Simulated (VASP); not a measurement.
# LiNbO3 (R-3c) in VASP: notebook

LiNbO3 is run at these levels: PBE; tasks: single point.

Everything below comes from runs of VASP 6.6.1. Logs are shortened: lines on timing, memory, paths and dates and some standing lists are left out, and cuts for length are marked.

## (1) The cell of the first run

The structure is trigonal, space group R-3c (No. 167). The conventional cell has a = 5.345 Å, b = 5.345 Å, c = 13.106 Å, α = 90.00°, β = 90.00°, γ = 120.00°. Within 2.8 Å of Li (site symmetry 32) lie 9 O at 2.03 to 2.75 Å. Within 2.6 Å of Nb (site symmetry -3) lie 6 O at 2.00 Å. O (site symmetry 2) has 2 Nb at 2.00 Å and 1 Li at 2.03 Å within 2.6 Å.

## (2) Single point, PBE

Contents of INCAR:

```
  PREC = Accurate
  ENCUT = 520
  EDIFF = 1E-6
  ISMEAR = 0
  SIGMA = 0.05
  LREAL = False
  LASPH = True
  NELM = 80
  ALGO = Normal
  ISIF = 2
  LWAVE = False
  LCHARG = False
  GGA = PE
  NBANDS = 45
```

Contents of KPOINTS:

```
Automatic mesh
0
Gamma
  6 6 6
```

Contents of POSCAR:

```
LiNbO3
1.0
    2.6724500000      1.5429397270      4.3685666666
   -2.6724500000      1.5429397270      4.3685666666
    0.0000000000     -3.0858794537      4.3685666667
Li Nb O
2 2 6
Direct
    0.2500000000      0.2500000000      0.2500000000
    0.7500000000      0.7500000000      0.7500000000
    0.0000000000      0.0000000000      0.0000000000
    0.5000000000      0.5000000000      0.5000000000
    0.1303353734      0.3696646266      0.7500000000
    0.7500000000      0.1303353734      0.3696646266
    0.3696646266      0.7500000000      0.1303353734
    0.8696646266      0.6303353734      0.2500000000
    0.2500000000      0.8696646266      0.6303353734
    0.6303353734      0.2500000000      0.8696646266
```

Potentials or basis: VASP PAW PBE potentials, release 64 (Li_sv, Nb_sv, O).

Command:

```
$ cat potpaw_PBE.64/Li_sv/POTCAR potpaw_PBE.64/Nb_sv/POTCAR potpaw_PBE.64/O/POTCAR > POTCAR
$ mpirun -np 1 vasp_std > vasp.out
```

OUTCAR:

```text
PREC = Accurate
   ENCUT = 520
   EDIFF = 1E-6
   ISMEAR = 0
   LREAL = False
   LASPH = True
   NELM = 80
   ISIF = 2
   GGA = PE

 ion  position               nearest neighbor table
   1  0.250  0.250  0.250-   8 2.03   9 2.03  10 2.03
   2  0.750  0.750  0.750-   5 2.03   6 2.03   7 2.03
   3  0.000  0.000  0.000-   7 2.00  10 2.00   9 2.00   6 2.00   5 2.00   8 2.00
   4  0.500  0.500  0.500-   6 2.00   9 2.00   7 2.00  10 2.00   5 2.00   8 2.00
   5  0.130  0.370  0.750-   3 2.00   4 2.00   2 2.03
   6  0.750  0.130  0.370-   4 2.00   3 2.00   2 2.03
   7  0.370  0.750  0.130-   3 2.00   4 2.00   2 2.03
   8  0.870  0.630  0.250-   3 2.00   4 2.00   1 2.03
   9  0.250  0.870  0.630-   4 2.00   3 2.00   1 2.03
  10  0.630  0.250  0.870-   3 2.00   4 2.00   1 2.03

  LATTYP: Found a trigonal (rhomboedric) cell.
 ALAT       =     5.3485537040
 COS(alpha) =     0.5006828867

  Lattice vectors:

 A1 = (   2.6724500000,   1.5429397270,   4.3685666666)
 A2 = (  -2.6724500000,   1.5429397270,   4.3685666666)
 A3 = (   0.0000000000,  -3.0858794537,   4.3685666667)

Analysis of symmetry for initial positions (statically):
=====================================================================
 Subroutine PRICEL returns:
 Original cell was already a primitive cell.

 Routine SETGRP: Setting up the symmetry group for a
 trigonal (rhombohedral) supercell.

 Subroutine GETGRP returns: Found 12 space group operations
 (whereof  6 operations were pure point group operations)
 out of a pool of 12 trial point group operations.

The static configuration has the point symmetry S_6 .
 The point group associated with its full space group is D_3d.

Analysis of symmetry for dynamics (positions and initial velocities):
=====================================================================
 Subroutine PRICEL returns:
 Original cell was already a primitive cell.

 Routine SETGRP: Setting up the symmetry group for a
 trigonal (rhombohedral) supercell.

 Subroutine GETGRP returns: Found 12 space group operations
 (whereof  6 operations were pure point group operations)
 out of a pool of 12 trial point group operations.

The dynamic configuration has the point symmetry S_6 .
 The point group associated with its full space group is D_3d.

 Subroutine INISYM returns: Found 12 space group operations
 (whereof  6 operations are pure point group operations),
 and found     1 'primitive' translations

----------------------------------------------------------------------------------------

                                     Primitive cell

  volume of cell :     108.0809

  direct lattice vectors                    reciprocal lattice vectors
     2.672450000  1.542939727  4.368566667     0.187094239  0.108018909  0.076302677
    -2.672450000  1.542939727  4.368566667    -0.187094239  0.108018909  0.076302677
     0.000000000 -3.085879454  4.368566667     0.000000000 -0.216037819  0.076302677

  length of vectors
     5.348553704  5.348553704  5.348553704     0.229116647  0.229116647  0.229116647

  position of ions in fractional coordinates (direct lattice)
     0.250000000  0.250000000  0.250000000
     0.750000000  0.750000000  0.750000000
     0.000000000  0.000000000  0.000000000
     0.500000000  0.500000000  0.500000000
     0.130335373  0.369664627  0.750000000
     0.750000000  0.130335373  0.369664627
     0.369664627  0.750000000  0.130335373
     0.869664627  0.630335373  0.250000000
     0.250000000  0.869664627  0.630335373
     0.630335373  0.250000000  0.869664627

  ion indices of the primitive-cell ions
   primitive index   ion index
                 1           1
                 2           2
                 3           3
                 4           4
                 5           5
                 6           6
                 7           7
                 8           8
                 9           9
                10          10

----------------------------------------------------------------------------------------

 KPOINTS: Automatic mesh

Automatic generation of k-mesh.
 Grid dimensions read from file:
 generate k-points for:    6    6    6

 Generating k-lattice:

  Cartesian coordinates                     Fractional coordinates (reciprocal lattice)
     0.031182373  0.018003152  0.012717113     0.166666667  0.000000000  0.000000000
    -0.031182373  0.018003152  0.012717113     0.000000000  0.166666667  0.000000000
     0.000000000 -0.036006303  0.012717113     0.000000000  0.000000000  0.166666667

  Length of vectors
     0.038186108  0.038186108  0.038186108

  Shift w.r.t. Gamma in fractional coordinates (k-lattice)
     0.000000000  0.000000000  0.000000000

 Subroutine IBZKPT returns following result:
 ===========================================

 Found     32 irreducible k-points:

 Following reciprocal coordinates:
            Coordinates               Weight
  0.000000  0.000000  0.000000      1.000000
  0.166667  0.000000 -0.000000      6.000000
  0.333333 -0.000000 -0.000000      6.000000
  0.500000  0.000000  0.000000      3.000000
  0.166667  0.166667 -0.000000      6.000000
  0.333333  0.166667 -0.000000     12.000000
[... 16 lines left out ...]
  0.500000  0.500000  0.166667      6.000000
 -0.333333  0.500000  0.166667     12.000000
 [... further k-points ...]
   k-points           NKPTS =     32   k-points in BZ     NKDIM =     32   number of bands    NBANDS=     45
   number of dos      NEDOS =    301   number of ions     NIONS =     10
   total plane-waves  NPLWV =  64000
   dimension x,y,z NGX =    40 NGY =   40 NGZ =   40
   dimension x,y,z NGXF=    80 NGYF=   80 NGZF=   80
   ions per type =               2   2   6
   NGX,Y,Z   is equivalent  to a cutoff of  12.43, 12.43, 12.43 a.u.
   NGXF,Y,Z  is equivalent  to a cutoff of  24.87, 24.87, 24.87 a.u.
 SYSTEM =  unknown system
   PREC   = accura    normal or accurate (medium, high low for compatibility)
   ISTART =      0    job   : 0-new  1-cont  2-samecut
   ICHARG =      2    charge: 1-file 2-atom 10-const
   ISPIN  =      1    spin polarized calculation?
   LNONCOLLINEAR =      F non collinear calculations
   LSORBIT =      F    spin-orbit coupling
   LASPH  =      T    aspherical Exc in radial PAW
   ENCUT  =  520.0 eV  38.22 Ry    6.18 a.u.   9.94  9.94  9.94*2*pi/ulx,y,z
   NELM   =     80;   NELMIN=  2; NELMDL= -5     # of ELM steps
   EDIFF  = 0.1E-05   stopping-criterion for ELM
   LREAL  =      F    real-space projection
   EDIFFG = 0.1E-04   stopping-criterion for IOM
   NSW    =      0    number of steps for IOM
   IBRION =     -1    ionic relax: 0-MD 1-quasi-New 2-CG
   NFREE  =      0    steps in history (QN), initial steepest desc. (CG)
   ISIF   =      2    stress and relaxation
   ISYM   =      2    0-nonsym 1-usesym 2-fastsym
   POTIM  = 0.5000    time-step for ionic-motion
   TEBEG  =    0.0;   TEEND  =   0.0 temperature during run
   PSTRESS=    0.0 pullay stress
   NELECT =      68.0000    total number of electrons
   NUPDOWN=      -1.0000    fix difference up-down
   EMIN   =  10.00;   EMAX   =-10.00  energy-range for DOS
   EFERMI =   0.00;   METHOD = LEGACY
   ISMEAR =     0;   SIGMA  =   0.05  broadening in eV -4-tet -1-fermi 0-gaus
   EFERMI_NEDOS =   21; number of points for ismear=-14 and -15
   IALGO  =     38    algorithm
   IMIX   =      4    mixing-type and parameters
     AMIX     =   0.40;   BMIX     =  1.00
     AMIX_MAG =   1.60;   BMIX_MAG =  1.00
  volume/ion in A,a.u.               =      10.81        72.94
  Fermi-wavevector in a.u.,A,eV,Ry     =   1.402797  2.650902 26.774087  1.967840
  Thomas-Fermi vector in A             =   2.525523
   LORBIT       =      0    0 simple, 1 ext, 2 COOP (PROOUT), +10 PAW based schemes
   GGA     = PE    functional components
   LHFCALC =     F    Hartree Fock is set to
   AEXX    =    0.0000 exact exchange contribution
   IVDW    =     0    specifies the selected vdW correction
   LEPSILON=     F    determine dielectric tensor
   LRPA    =     F    only Hartree local field effects (RPA)
 non-spin polarized calculation
 Gauss-broadening in eV      SIGMA  =   0.05
  energy-cutoff  :      520.00
  volume of cell :      108.08
 maximum number of plane-waves:      2922
   NGX = 19   NGY = 19   NGZ = 19

 number of electron      67.9999992 magnetization

 Free energy of the ion-electron system (eV)
  ---------------------------------------------------
  ext. energy  EPLUGINS =         0.00000000
  ---------------------------------------------------
  free energy    TOTEN  =       -79.54687835 eV

  energy without entropy =      -79.54687835  energy(sigma->0) =      -79.54687835

 E-fermi :   3.9721     XC(G=0): -10.7302

 val. band max:        3.7196815929   @ k =   0.0000   0.0000   0.0000
 cond. band min:       6.1071735333   @ k =   0.0000   0.0000   0.0000
 fundamental gap:      2.3874919404
 Fermi energy:         3.9721295293

 k-point     1 :       0.0000    0.0000    0.0000
  band No.  band energies     occupation
      1     -50.8899      2.00000
      2     -50.8753      2.00000
      3     -39.4750      2.00000
      4     -39.4733      2.00000
      5     -27.0976      2.00000
      6     -27.0976      2.00000
[... 37 lines left out ...]
     44      14.4736      0.00000
     45      14.5584      0.00000

 k-point     2 :       0.1667    0.0000   -0.0000
  band No.  band energies     occupation
      1     -50.8889      2.00000
      2     -50.8763      2.00000
      3     -39.4749      2.00000
      4     -39.4734      2.00000
      5     -27.0870      2.00000
      6     -27.0865      2.00000
[... 1048 lines left out ...]
 k-point    24 :      -0.3333    0.5000    0.1667
  band No.  band energies     occupation
      1     -50.8838      2.00000
      2     -50.8814      2.00000
      3     -39.4744      2.00000
      4     -39.4741      2.00000
      5     -27.1100      2.00000
      6     -27.1056      2.00000
[... 37 lines left out ...]
     44      13.4031      0.00000
     45      13.6720      0.00000

 [... further k-points ...]

------------------------ aborting loop because EDIFF is reached ----------------------------------------

  FORCE on cell =-STRESS in cart. coord.  units (eV):
  Direction    XX          YY          ZZ          XY          YZ          ZX
  --------------------------------------------------------------------------------------
  -------------------------------------------------------------------------------------
  Total       -2.7768864     -2.7768864      5.2694207     -0.0000000      0.0000000     -0.0000000
  in kB      -41.1642229    -41.1642229     78.1132471     -0.0000000      0.0000000     -0.0000000
  external PRESSURE =      -1.4050662 kB  Pullay stress =       0.0000000 kB

 VOLUME and BASIS-vectors are now :
 -----------------------------------------------------------------------------
  energy-cutoff  :      520.00
  volume of cell :      108.08
      direct lattice vectors                 reciprocal lattice vectors
     2.672450000  1.542939727  4.368566667     0.187094239  0.108018909  0.076302677
    -2.672450000  1.542939727  4.368566667    -0.187094239  0.108018909  0.076302677
     0.000000000 -3.085879454  4.368566667     0.000000000 -0.216037819  0.076302677

 POSITION                                       TOTAL-FORCE (eV/Angst)
 -----------------------------------------------------------------------------------
      0.00000      0.00000      3.27642         0.000000      0.000000     -0.000000
      0.00000      0.00000      9.82927         0.000000     -0.000000     -0.000000
      0.00000      0.00000      0.00000         0.000000     -0.000000     -0.000000
      0.00000      0.00000      6.55285         0.000000      0.000000     -0.000000
     -0.63960     -1.54294      5.46071         0.115548      0.000000      0.000000
      1.65602      0.21756      5.46071        -0.057774      0.100067     -0.000000
     -1.01643      1.32538      5.46071        -0.057774     -0.100067      0.000000
      0.63960      1.54294      7.64499        -0.115548      0.000000     -0.000000
     -1.65602     -0.21756      7.64499         0.057774     -0.100067      0.000000
      1.01643     -1.32538      7.64499         0.057774      0.100067     -0.000000
 -----------------------------------------------------------------------------------
    total drift:                               -0.000000      0.000000     -0.000000

  FREE ENERGIE OF THE ION-ELECTRON SYSTEM (eV)
  ---------------------------------------------------
  free  energy   TOTEN  =       -79.5468783539 eV

  energy  without entropy=      -79.5468783539  energy(sigma->0) =      -79.54687835
```

Run time: 3.2 min. Hardware: 1 thread of AMD EPYC 9R14 (Zen 4), shared host; peak memory 0.27 GiB.

What came out:

```
Free energy            : -79.5469 eV
Largest force          : 0.116 eV/Å
Band gap on the k mesh : 2.39 eV
```

Forces in eV/Å, atoms in the order of the input:
```
Li   0.000  0.000  0.000
Li   0.000  0.000  0.000
Nb   0.000  0.000  0.000
Nb   0.000  0.000  0.000
O    0.116  0.000  0.000
O   -0.058  0.100  0.000
O   -0.058 -0.100  0.000
O   -0.116  0.000  0.000
O    0.058 -0.100  0.000
O    0.058  0.100  0.000
```

Caveat: the cutoff is under 1.25 times the usual one of these potentials, so pressure, stress and relaxed cells hold a basis-set (Pulay) error. A k mesh can miss the band edges.

## (3) Single point, PBE

This run uses another cell than the first one, of 11.82 Å³/atom.

Contents of INCAR:

```
PREC = Accurate
ENCUT = 750
EDIFF = 1E-6
ISMEAR = 1
SIGMA = 0.05
LREAL = F
LASPH = T
NELM = 120
ALGO = Normal
ISIF = 2
LWAVE = F
LCHARG = T
GGA = PE
LELF = T
LVHAR = T
NBANDS = 45
GGA_COMPAT = F
```

KPOINTS is that of step 2.

Edit POSCAR of step 2 so:

```diff
@@ -2,5 +2,5 @@
 1.0
-    2.6724500000      1.5429397270      4.3685666666
-   -2.6724500000      1.5429397270      4.3685666666
-    0.0000000000     -3.0858794537      4.3685666667
+    2.7943500000      1.6133187248      4.3685666666
+   -2.7943500000      1.6133187248      4.3685666666
+    0.0000000000     -3.2266374494      4.3685666667
 Li Nb O
```

Potentials or basis: VASP PAW PBE potentials, release 64 (Li_sv, Nb_sv, O).

Command:

```
$ cat potpaw_PBE.64/Li_sv/POTCAR potpaw_PBE.64/Nb_sv/POTCAR potpaw_PBE.64/O/POTCAR > POTCAR
$ mpirun -np 1 vasp_std > vasp.out
```

Run time: 10 min. Hardware: 1 thread of Oxide Virtual Turin-like, shared host; peak memory 0.44 GiB.

It converged, with:

```
Free energy            : -78.7219 eV
Pressure               : -15.9 GPa
Largest force          : 0.788 eV/Å
Band gap on the k mesh : 1.88 eV
```

Forces in eV/Å, atoms in the order of the input:
```
Li   0.000  0.000  0.000
Li   0.000  0.000  0.000
Nb   0.000  0.000  0.000
Nb   0.000  0.000  0.000
O    0.788  0.000  0.000
O   -0.394  0.682  0.000
O   -0.394 -0.682  0.000
O   -0.788  0.000  0.000
O    0.394 -0.682  0.000
O    0.394  0.682  0.000
```

Stress tensor (GPa, compression positive):
```
-22.31   0.00   0.00
  0.00 -22.31   0.00
  0.00   0.00  -3.03
```

Levels at points of the mesh, in eV from the valence-band top:
```
           k point  band 30  band 31  band 32  band 33  band 34  band 35  band 36  band 37  band 38  band 39
(0.00, 0.00, 0.00)    -0.43    -0.43    -0.25    -0.25     0.00     1.88     2.14     2.14     3.86     3.86
(0.50, 0.00, 0.00)    -0.63    -0.27    -0.27    -0.25    -0.25     3.42     3.42     3.51     3.51     3.56
(0.50, 0.50, 0.00)    -1.33    -1.12    -0.67    -0.45    -0.14     2.01     2.88     3.18     3.75     4.14
(0.50, 0.50, 0.50)    -0.67    -0.55    -0.55    -0.55    -0.55     3.10     3.10     3.69     3.69     3.69
```

Caveat: the stress differs along the axes, from -22 to -3 GPa. A k mesh can miss the band edges.

(Part 1 of 2 ends here.)
